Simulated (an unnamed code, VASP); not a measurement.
## Two plane-wave programs on NaCl

Contents of INCAR:

```
ALGO = Normal ; EDIFF = 1E-6
ENCUT = 500 ; GGA = PE
GGA_COMPAT = False ; ISIF = 2
ISMEAR = 0 ; LASPH = True
LCHARG = False ; LREAL = False
LWAVE = False ; NBANDS = 14
NELM = 120 ; PREC = Accurate
SIGMA = 0.02
```

Contents of KPOINTS:

```
k-points
0
Gamma
  6 6 6
```

POSCAR

```
NaCl
1.0
    3.5372030117      0.0000000000      0.0000000000
    0.0000000000      3.5372030117      0.0000000000
    0.0000000000      0.0000000000      3.5372030117
Na Cl
1 1
Direct
    0.0000000000      0.0000000000      0.0000000000
    0.5000000000      0.5000000000      0.5000000000
```

Input for the unnamed code:

```yaml
crystal:
  lattice:
    - [3.5372030117, 0.0, 0.0]
    - [0.0, 3.5372030117, 0.0]
    - [0.0, 0.0, 3.5372030117]
  atoms:
    - { symbol: Na, position: [0.0, 0.0, 0.0] }
    - { symbol: Cl, position: [0.5, 0.5, 0.5] }
basis:
  ecutwfc: 420
kpoints:
  mp_grid: { grid: [6, 6, 6] }
hamiltonian:
  xc: pbe
scf:
  occupations: { method: gaussian, width: 0.02 }
output:
  forces: true
  stress: true
  eigenvalues: true
```

Alike in both runs: task single point; functional PBE; k mesh 6 × 6 × 6; occupations gaussian, width 0.02 eV; no spin polarisation.

|  | VASP | unnamed code |
| --- | --- | --- |
| version | VASP 6.6.1 | unnamed code |
| potentials or method | VASP PAW PBE potentials, release 64 (Na_pv, Cl) | scalar-relativistic, plane waves, PAW |
| plane-wave cutoff (eV) | 500 | 420 |
| valence electrons in the cell | 14 | 16 |

|  | VASP | unnamed code | unnamed code less VASP |
| --- | --- | --- | --- |
| gap on the k mesh at the Fermi level (eV) | 3.88 | 3.88 | 0.000 |
| least direct gap on the mesh (eV) | 4.35 | 4.35 | 0.000 |
| pressure (GPa) | -0.7 | -0.6 | +0.07 |

VASP's potentials hold 14 valence electrons a cell and the unnamed code's 16, so a difference there can come from the potentials and not from the codes.

Time and hardware:

|  | unnamed code | VASP |
| --- | --- | --- |
| wall time | 3.1 s | not given |
| run on | 1 thread | 1 core |
| processor | not recorded | Intel Xeon 8259CL |
| launch command | `dft run input.yaml --threads 1 --pin off --max-ram 1331MiB --backend cpu --events-out ev --progress --plain --runs-dir out` | `mpirun -np 1 vasp_std > vasp.out` |

Each time is that of a single run on a shared host, so it is rough. A run may also have computed things that aren't shown. The unnamed code was a development build.
